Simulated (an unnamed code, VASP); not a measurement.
## Two plane-wave programs on Ni

The input POSCAR:

```
Ni
1.0
    2.4960355362      0.0000000000      0.0000000000
   -1.2480177681      2.1616301831      0.0000000000
    0.0000000000      0.0000000000      4.1526868216
Ni
2
Direct
    0.6666666667      0.3333333333      0.7500000000
    0.3333333333      0.6666666667      0.2500000000
```

The input INCAR.step1:

```
SYSTEM = Ni
ALGO = Normal
EDIFF = 1E-5
ENCUT = 520
GGA = PE
ISIF = 2
ISMEAR = -1
ISPIN = 2
KPAR = 4
LASPH = .TRUE.
LMAXMIX = 4
LORBIT = 11
LREAL = .FALSE.
LWAVE = .TRUE.
MAGMOM = 1 1
NBANDS = 21
NELM = 150
PREC = Accurate
SIGMA = 0.05
```

File INCAR.step2:

```
SYSTEM = Ni
ALGO = Normal
EDIFF = 1E-6
ENCUT = 520
GGA = PE
HFSCREEN = 0.2079
ISIF = 2
ISMEAR = -1
ISPIN = 2
ISTART = 1
KPAR = 4
LASPH = .TRUE.
LCHARG = .TRUE.
LHFCALC = .TRUE.
LMAXMIX = 4
LORBIT = 11
LREAL = .FALSE.
LVHAR = .TRUE.
LWAVE = .FALSE.
MAGMOM = 1 1
NBANDS = 21
NELM = 150
PREC = Accurate
PRECFOCK = Normal
SIGMA = 0.05
```

Contents of KPOINTS:

```
k-points
0
G
  8 8 4
  0 0 0
```

input

```
crystal:
  lattice:
    - [2.4960355362, 0.0, 0.0]
    - [-1.2480177681, 2.1616301831, 0.0]
    - [0.0, 0.0, 4.1526868216]
  atoms:
    - { symbol: Ni, position: [0.6666666667, 0.3333333333, 0.75], spin: 1.0 }
    - { symbol: Ni, position: [0.3333333333, 0.6666666667, 0.25], spin: 1.0 }
hamiltonian:
  xc: hse06
  pseudopotentials: { kind: paw }
magnetization:
  spin_polarized: true
kpoints:
  mp_grid: { grid: [8, 8, 4] }
scf:
  occupations: { method: fermi_dirac, width: 0.05 }
output:
  forces: true
  stress: true
  eigenvalues: true
  write_density: true
  write_potential: true
  elf: true
  volumetric_format: npy
```

Alike in both runs: task single point; functional HSE06; k mesh 8 × 8 × 4; occupations fermi-dirac, width 0.05 eV; collinear spin.

```csv
,VASP,unnamed code
version,VASP 6.6.1,unnamed code
potentials or method,"VASP PAW PBE potentials, release 64 (Ni)",unnamed-code PAW
plane-wave cutoff (eV),520,420
valence electrons in the cell,20,36
```

|  | VASP | unnamed code | unnamed code less VASP |
| --- | --- | --- | --- |
| gap on the k mesh at the Fermi level (eV) | none | none | - |
| pressure (GPa) | 6.0 | 5.6 | -0.43 |
| traceless stress, the component that is largest in VASP (GPa) | -5.98 | -5.56 | +0.416 |
| net moment per atom (μB) | 0.81 | 0.81 | +0.007 |
| size of the moment on the site where the two differ most (μB) | 0.83 | 0.89 | +0.061 |

Site moments also hang on the region over which each program counts them. A gap of «none» marks a metal or a gap that the smearing closes. With one functional, cell and mesh, what is left measures potentials, basis and numerics. VASP's potentials hold 20 valence electrons a cell and the unnamed code's 36, so a difference there can come from the potentials and not from the codes.

The k mesh is coarse, so the values compare programs but aren't converged. Noted on the unnamed code's run: the magnetic or orbital state may not be the lowest.

Time and hardware:

|  | VASP | unnamed code |
| --- | --- | --- |
| wall time | not given | 50 s |
| run on | 4 cores (one MPI rank each) | 2 threads |
| processor | Intel Xeon Platinum 8488C (Sapphire Rapids) | AMD EPYC 7R13 (Zen 3) |
| GPUs | none | 1 NVIDIA H100 GPU |
| launch command | `mpirun -np 4 vasp_std > vasp.out` | not recorded |

Each run was timed once on a shared host, so it is rough. A run may also have computed things that aren't shown. The unnamed code was a development build.
